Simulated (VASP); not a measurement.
# Ni (Fd-3m) in VASP: single point with PBE

Aim: the single point of Ni with PBE.

All numbers are computed with VASP 6.6.1; they aren't measurements. Logs are shortened: lines on timing, memory, paths and dates and some standing lists are left out, and cuts for length are marked.

## (1) The cell of the first run

Symmetry: Fd-3m, No. 227, cubic system. Conventional cell: a = 5.100 Å, b = 5.100 Å, c = 5.100 Å, α = 90.00°, β = 90.00°, γ = 90.00°. Ni (site symmetry -43m) has 4 Ni at 2.21 Å within 2.9 Å.

## (2) Single point, PBE, collinear spin, ferromagnetic start

File INCAR:

```
  PREC = Accurate
  ENCUT = 520
  EDIFF = 1E-6
  ISMEAR = 0
  SIGMA = 0.1
  LREAL = False
  LASPH = True
  NELM = 150
  ALGO = Normal
  ISIF = 2
  LWAVE = False
  LCHARG = False
  ISPIN = 2
  MAGMOM = 0.93 0.93 0.93 0.93 0.93 0.93 0.93 0.93
  LORBIT = 11
  LMAXMIX = 4
  GGA = PE
  NBANDS = 54
```

File KPOINTS:

```
Automatic mesh
0
Gamma
  6 6 6
```

File POSCAR:

```
Ni
1.0
    5.0995156104      0.0000000000      0.0000000000
    0.0000000000     -5.0995156104      0.0000000000
    0.0000000000      0.0000000000     -5.0995156104
Ni
8
Direct
    0.5000000000      0.5000000000      1.0000000000
    0.0000000000      0.0000000000      1.0000000000
    0.0000000000      0.5000000000      0.5000000000
    0.5000000000      0.0000000000      0.5000000000
    0.2500000000      0.2500000000      0.2500000000
    0.7500000000      0.7500000000      0.2500000000
    0.7500000000      0.2500000000      0.7500000000
    0.2500000000      0.7500000000      0.7500000000
```

Potentials or basis: VASP PAW PBE potentials, release 64 (Ni).

Started as:

```sh
$ cat potpaw_PBE.64/Ni/POTCAR > POTCAR
$ mpirun -np 1 vasp_std > vasp.out
```

OUTCAR:

```text
PREC = Accurate
   ENCUT = 520
   EDIFF = 1E-6
   ISMEAR = 0
   LREAL = False
   LASPH = True
   NELM = 150
   ISIF = 2
   ISPIN = 2
   LORBIT = 11
   GGA = PE

 ion  position               nearest neighbor table
   1  0.500  0.500  0.000-   5 2.21   6 2.21   7 2.21   8 2.21
   2  0.000  0.000  0.000-   5 2.21   6 2.21   7 2.21   8 2.21
   3  0.000  0.500  0.500-   5 2.21   6 2.21   7 2.21   8 2.21
   4  0.500  0.000  0.500-   5 2.21   6 2.21   7 2.21   8 2.21
   5  0.250  0.250  0.250-   1 2.21   2 2.21   3 2.21   4 2.21
   6  0.750  0.750  0.250-   1 2.21   2 2.21   3 2.21   4 2.21
   7  0.750  0.250  0.750-   1 2.21   2 2.21   3 2.21   4 2.21
   8  0.250  0.750  0.750-   1 2.21   2 2.21   3 2.21   4 2.21

  LATTYP: Found a simple cubic cell.
 ALAT       =     5.0995156104

  Lattice vectors:

 A1 = (   5.0995156104,   0.0000000000,   0.0000000000)
 A2 = (   0.0000000000,  -5.0995156104,   0.0000000000)
 A3 = (   0.0000000000,   0.0000000000,  -5.0995156104)

Analysis of symmetry for initial positions (statically):
=====================================================================
 Subroutine PRICEL returns following result:

  LATTYP: Found a face centered cubic cell.
 ALAT       =     5.0995156104
[... 12 lines left out ...]
 Subroutine GETGRP returns: Found 48 space group operations
 (whereof 24 operations were pure point group operations)
 out of a pool of 48 trial point group operations.

The static configuration has the point symmetry T_d .
 The point group associated with its full space group is O_h .

Analysis of symmetry for dynamics (positions and initial velocities):
=====================================================================
 Subroutine PRICEL returns following result:

  LATTYP: Found a face centered cubic cell.
 ALAT       =     5.0995156104
[... 12 lines left out ...]
 Subroutine GETGRP returns: Found 48 space group operations
 (whereof 24 operations were pure point group operations)
 out of a pool of 48 trial point group operations.

The dynamic configuration has the point symmetry T_d .
 The point group associated with its full space group is O_h .

Analysis of structural, dynamic, and magnetic symmetry:
=====================================================================
 Subroutine PRICEL returns following result:

  LATTYP: Found a face centered cubic cell.
 ALAT       =     5.0995156104
[... 12 lines left out ...]
 Subroutine GETGRP returns: Found 48 space group operations
 (whereof 24 operations were pure point group operations)
 out of a pool of 48 trial point group operations.

The overall configuration has the point symmetry T_d .
 The point group associated with its full space group is O_h .

 Subroutine INISYM returns: Found 48 space group operations
 (whereof 24 operations are pure point group operations),
 and found     4 'primitive' translations

----------------------------------------------------------------------------------------

                                     Primitive cell

  volume of cell :      33.1533

  direct lattice vectors                    reciprocal lattice vectors
     2.549757805  2.549757805  0.000000000     0.196097056  0.196097056  0.196097056
     2.549757805  0.000000000 -2.549757805     0.196097056 -0.196097056 -0.196097056
     0.000000000  2.549757805 -2.549757805    -0.196097056  0.196097056 -0.196097056

  length of vectors
     3.605902069  3.605902069  3.605902069     0.339650065  0.339650065  0.339650065

  position of ions in fractional coordinates (direct lattice)
     0.000000000  0.000000000  0.000000000
     0.750000000  0.750000000  0.750000000

  ion indices of the primitive-cell ions
   primitive index   ion index
                 1           1
                 2           5

----------------------------------------------------------------------------------------

 KPOINTS: Automatic mesh

Automatic generation of k-mesh.
 Grid dimensions read from file:
 generate k-points for:    6    6    6

 Generating k-lattice:

  Cartesian coordinates                     Fractional coordinates (reciprocal lattice)
     0.032682843  0.000000000  0.000000000     0.166666667  0.000000000  0.000000000
     0.000000000 -0.032682843  0.000000000     0.000000000  0.166666667  0.000000000
     0.000000000  0.000000000 -0.032682843     0.000000000  0.000000000  0.166666667
[... 40 lines left out ...]
   NGX,Y,Z   is equivalent  to a cutoff of  13.04, 13.04, 13.04 a.u.
   NGXF,Y,Z  is equivalent  to a cutoff of  26.08, 26.08, 26.08 a.u.
 SYSTEM =  unknown system
   PREC   = accura    normal or accurate (medium, high low for compatibility)
   ISTART =      0    job   : 0-new  1-cont  2-samecut
   ICHARG =      2    charge: 1-file 2-atom 10-const
   ISPIN  =      2    spin polarized calculation?
   LNONCOLLINEAR =      F non collinear calculations
   LSORBIT =      F    spin-orbit coupling
   LASPH  =      T    aspherical Exc in radial PAW
   ENCUT  =  520.0 eV  38.22 Ry    6.18 a.u.   9.48  9.48  9.48*2*pi/ulx,y,z
   NELM   =    150;   NELMIN=  2; NELMDL= -5     # of ELM steps
   EDIFF  = 0.1E-05   stopping-criterion for ELM
   LREAL  =      F    real-space projection
   EDIFFG = 0.1E-04   stopping-criterion for IOM
   NSW    =      0    number of steps for IOM
   IBRION =     -1    ionic relax: 0-MD 1-quasi-New 2-CG
   NFREE  =      0    steps in history (QN), initial steepest desc. (CG)
   ISIF   =      2    stress and relaxation
   ISYM   =      2    0-nonsym 1-usesym 2-fastsym
   POTIM  = 0.5000    time-step for ionic-motion
   TEBEG  =    0.0;   TEEND  =   0.0 temperature during run
   PSTRESS=    0.0 pullay stress
   NELECT =      80.0000    total number of electrons
   NUPDOWN=      -1.0000    fix difference up-down
   EMIN   =  10.00;   EMAX   =-10.00  energy-range for DOS
   EFERMI =   0.00;   METHOD = LEGACY
   ISMEAR =     0;   SIGMA  =   0.10  broadening in eV -4-tet -1-fermi 0-gaus
   EFERMI_NEDOS =   21; number of points for ismear=-14 and -15
   IALGO  =     38    algorithm
   IMIX   =      4    mixing-type and parameters
     AMIX     =   0.40;   BMIX     =  1.00
     AMIX_MAG =   1.60;   BMIX_MAG =  1.00
  volume/ion in A,a.u.               =      16.58       111.86
  Fermi-wavevector in a.u.,A,eV,Ry     =   1.383277  2.614015 26.034149  1.913456
  Thomas-Fermi vector in A             =   2.507890
   LORBIT       =     11    0 simple, 1 ext, 2 COOP (PROOUT), +10 PAW based schemes
   GGA     = PE    functional components
   LHFCALC =     F    Hartree Fock is set to
   AEXX    =    0.0000 exact exchange contribution
   IVDW    =     0    specifies the selected vdW correction
   LEPSILON=     F    determine dielectric tensor
   LRPA    =     F    only Hartree local field effects (RPA)
 spin polarized calculation
 Gauss-broadening in eV      SIGMA  =   0.10
  energy-cutoff  :      520.00
  volume of cell :      132.61
 maximum number of plane-waves:      3596
 NGX is ok and might be reduce to    40
   NGX = 19   NGY = 19   NGZ = 19

 number of electron      80.0000062 magnetization       6.2786779

 Free energy of the ion-electron system (eV)
  ---------------------------------------------------
  ext. energy  EPLUGINS =         0.00000000
  ---------------------------------------------------
  free energy    TOTEN  =       -34.23233000 eV

  energy without entropy =      -34.15898651  energy(sigma->0) =      -34.19565826

 E-fermi :   4.6984     XC(G=0): -10.6574

 val. band max:        4.6942708980   @ k =   0.3333   0.3333   0.3333
 cond. band min:       4.7225957978   @ k =   0.1667   0.1667   0.0000
 fundamental gap:      0.0283248998
 Fermi energy:         4.6984156682

 spin component 1

 k-point     1 :       0.0000    0.0000    0.0000
  band No.  band energies     occupation
      1      -1.8549      1.00000
      2       1.1469      1.00000
      3       1.1469      1.00000
      4       1.1469      1.00000
      5       1.1469      1.00000
      6       1.1469      1.00000
[... 1089 lines left out ...]
     51      13.1369      0.00000
     52      13.1369      0.00000
 Fermi energy:         4.6984156682

 spin component 2

 k-point     1 :       0.0000    0.0000    0.0000
  band No.  band energies     occupation
      1      -1.8626      1.00000
      2       1.7911      1.00000
      3       1.7911      1.00000
      4       1.7911      1.00000
      5       1.7911      1.00000
      6       1.7911      1.00000
[... 1089 lines left out ...]
     51      13.2394      0.00000
     52      13.2394      0.00000
 [bands above 52 left out]

------------------------ aborting loop because EDIFF is reached ----------------------------------------

  FORCE on cell =-STRESS in cart. coord.  units (eV):
  Direction    XX          YY          ZZ          XY          YZ          ZX
  --------------------------------------------------------------------------------------
  -------------------------------------------------------------------------------------
  Total        0.0514095      0.0514095      0.0514095      0.0000000      0.0000000      0.0000000
  in kB        0.6211084      0.6211084      0.6211084      0.0000000      0.0000000      0.0000000
  external PRESSURE =       0.6211084 kB  Pullay stress =       0.0000000 kB

 VOLUME and BASIS-vectors are now :
 -----------------------------------------------------------------------------
  energy-cutoff  :      520.00
  volume of cell :      132.61
      direct lattice vectors                 reciprocal lattice vectors
     5.099515610  0.000000000  0.000000000     0.196097056  0.000000000  0.000000000
     0.000000000 -5.099515610  0.000000000     0.000000000 -0.196097056  0.000000000
     0.000000000  0.000000000 -5.099515610     0.000000000  0.000000000 -0.196097056

 POSITION                                       TOTAL-FORCE (eV/Angst)
 -----------------------------------------------------------------------------------
      2.54976     -2.54976      0.00000        -0.000000     -0.000000     -0.000000
      0.00000      0.00000      0.00000        -0.000000     -0.000000     -0.000000
      0.00000     -2.54976     -2.54976         0.000000     -0.000000     -0.000000
      2.54976      0.00000     -2.54976        -0.000000     -0.000000     -0.000000
      1.27488     -1.27488     -1.27488         0.000000      0.000000      0.000000
      3.82464     -3.82464     -1.27488         0.000000      0.000000      0.000000
      3.82464     -1.27488     -3.82464         0.000000      0.000000      0.000000
      1.27488     -3.82464     -3.82464        -0.000000      0.000000      0.000000
 -----------------------------------------------------------------------------------
    total drift:                               -0.000000      0.000000      0.000000

  FREE ENERGIE OF THE ION-ELECTRON SYSTEM (eV)
  ---------------------------------------------------
  free  energy   TOTEN  =       -34.2323300022 eV

  energy  without entropy=      -34.1589865126  energy(sigma->0) =      -34.19565826

 total charge

# of ion       s       p       d       tot
------------------------------------------
    1        0.541   0.341   8.333   9.215
    2        0.541   0.341   8.333   9.215
    3        0.541   0.341   8.333   9.215
    4        0.541   0.341   8.333   9.215
    5        0.541   0.341   8.333   9.215
    6        0.541   0.341   8.333   9.215
    7        0.541   0.341   8.333   9.215
    8        0.541   0.341   8.333   9.215
--------------------------------------------------
tot          4.325   2.730  66.664  73.720

 magnetization (x)

# of ion       s       p       d       tot
------------------------------------------
    1       -0.014  -0.019   0.826   0.794
    2       -0.014  -0.019   0.826   0.794
    3       -0.014  -0.019   0.826   0.794
    4       -0.014  -0.019   0.826   0.794
    5       -0.014  -0.019   0.826   0.794
    6       -0.014  -0.019   0.826   0.794
    7       -0.014  -0.019   0.826   0.794
    8       -0.014  -0.019   0.826   0.794
--------------------------------------------------
tot         -0.112  -0.149   6.611   6.350
```

It took 4.4 min on 1 thread of Intel Xeon Platinum 8375C at 2.90GHz (Ice Lake), shared host; peak memory 0.39 GiB.

What came out:

```yaml
Free_energy: -34.2323 eV
Pressure: 0.1 GPa
Net_moment: 6.28 μB per cell
Site_moments: Ni +0.79 μB
Valence_electrons_inside_the_program's_atomic_spheres: Ni 9.21
```

Levels at points of the mesh, in eV from the Fermi level:
Spin up:
```csv
k point,band 40,band 41,band 42,band 43,band 44,band 45,band 46,band 47
"(0.00, 0.00, 0.00)",-0.79,-0.79,0.90,0.90,0.90,0.90,0.90,0.90
"(0.50, 0.00, 0.00)",-0.66,-0.65,-0.65,1.42,1.42,1.42,1.42,2.62
"(0.50, 0.50, 0.00)",-1.02,-0.69,-0.69,-0.69,-0.69,3.40,3.40,3.40
"(0.50, 0.50, 0.50)",-0.94,-0.94,-0.94,-0.94,-0.94,0.30,0.30,0.30
```
Spin down:
| k point | band 33 | band 34 | band 35 | band 36 | band 37 | band 38 | band 39 | band 40 | band 41 | band 42 |
| --- | --- | --- | --- | --- | --- | --- | --- | --- | --- | --- |
| (0.00, 0.00, 0.00) | -0.89 | 0.11 | 0.11 | 0.12 | 0.12 | 0.12 | 0.12 | 0.12 | 0.12 | 1.40 |
| (0.50, 0.00, 0.00) | -0.55 | -0.55 | -0.24 | -0.24 | 0.26 | 0.26 | 0.28 | 0.28 | 0.28 | 0.28 |
| (0.50, 0.50, 0.00) | -0.32 | -0.32 | -0.32 | -0.32 | -0.16 | -0.16 | -0.16 | -0.16 | 0.24 | 0.24 |
| (0.50, 0.50, 0.50) | -0.57 | -0.57 | -0.57 | -0.57 | -0.02 | -0.02 | -0.02 | -0.02 | -0.02 | -0.02 |
